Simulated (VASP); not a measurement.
Here is a VASP 6.6.1 calculation.

INCAR

```
SYSTEM = SiO2
PREC = Accurate
ENCUT = 600
EDIFF = 1E-6
ISMEAR = 0
SIGMA = 0.02
LREAL = .FALSE.
LASPH = .TRUE.
NELM = 120
ALGO = Normal
ISIF = 2
LWAVE = .FALSE.
LCHARG = .FALSE.
GGA = PE
NBANDS = 25
GGA_COMPAT = .FALSE.
```

Contents of KPOINTS:

```
regular mesh
0
G
  6 6 8
  0 0 0
```

POSCAR

```
SiO2
1.0
    4.1900000000      0.0000000000      0.0000000000
    0.0000000000      4.1900000000      0.0000000000
    0.0000000000      0.0000000000      2.6700000000
Si O
2 4
Direct
    0.0000000000      0.0000000000      0.0000000000
    0.5000000000      0.5000000000      0.5000000000
    0.3060000000      0.3060000000      0.0000000000
    0.6940000000      0.6940000000      0.0000000000
    0.1940000000      0.8060000000      0.5000000000
    0.8060000000      0.1940000000      0.5000000000
```

Potentials or basis: VASP PAW PBE potentials, release 64 (Si, O).

Launch:

```console
$ cat potpaw_PBE.64/Si/POTCAR potpaw_PBE.64/O/POTCAR > POTCAR
$ mpirun -np 1 vasp_std > vasp.out
```

Question: Estimate the band gap on the k mesh.

Answer: 5.49 eV.

Question: Estimate the pressure.

Answer: 8.4 GPa.

Question: Predict the largest force.

Answer: 0.058 eV/Å.

Forces in eV/Å, atoms in the order of the input:
```
Si   0.000  0.000  0.000
Si   0.000  0.000  0.000
O   -0.041 -0.041  0.000
O    0.041  0.041  0.000
O    0.041 -0.041  0.000
O   -0.041  0.041  0.000
```

Caveat: the cell stands under pressure. A k mesh can miss the band edges.

Timing: the PBE single point behind this (6 atoms in its input) needed 38 s (wall time) on one MPI rank of Intel Xeon (Emerald Rapids). The host was shared with other jobs, which can slow a run.
